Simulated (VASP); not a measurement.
## Si2Mo: single point with PBEsol

Si2Mo:

```
Si Mo
1.0
    -1.59506    1.59506    3.91058
     1.59506   -1.59506    3.91058
     1.59506    1.59506   -3.91058
Si Mo
2 1
Direct
  0.33504 0.33504 0.00000
  0.66496 0.66496 0.00000
  0.00000 0.00000 0.00000
```

```json
{
 "Program": "VASP 6.6.1",
 "Task": "single point",
 "Functional": "PBEsol",
 "Potentials or basis": "VASP PAW PBE potentials, release 64 (Si, Mo_sv)",
 "Cutoff": "520 eV",
 "k mesh": "14 × 14 × 14",
 "Occupations": "gaussian, width 0.05 eV",
 "Spin": "no spin polarisation"
}
```

- Pressure: 0.4 GPa
- Band gap on the k mesh: zero (bands 11 and 12 overlap by 0.95 eV)

Levels at points of the mesh, in eV from the Fermi level:
| k point | band 8 | band 9 | band 10 | band 11 | band 12 | band 13 | band 14 | band 15 |
| --- | --- | --- | --- | --- | --- | --- | --- | --- |
| (0.00, 0.00, 0.00) | -3.19 | -2.69 | -2.69 | 0.34 | 3.08 | 3.19 | 3.51 | 3.51 |
| (0.50, 0.00, 0.00) | -4.57 | -2.67 | -2.65 | -0.56 | 2.24 | 3.09 | 4.11 | 4.17 |
| (0.50, 0.50, 0.00) | -5.22 | -4.53 | -3.16 | -1.26 | 2.29 | 2.73 | 3.14 | 3.33 |
| (0.50, 0.50, 0.50) | -2.29 | -0.63 | -0.63 | -0.51 | -0.51 | 0.47 | 4.72 | 5.21 |

Wall time 79 s on 1 thread of Intel(R) Xeon(R) 6975P-C (Granite Rapids) (shared host), peak memory 0.32 GiB.

Caveat: the PAW data sets were made with another functional, which shifts forces and pressure a little.
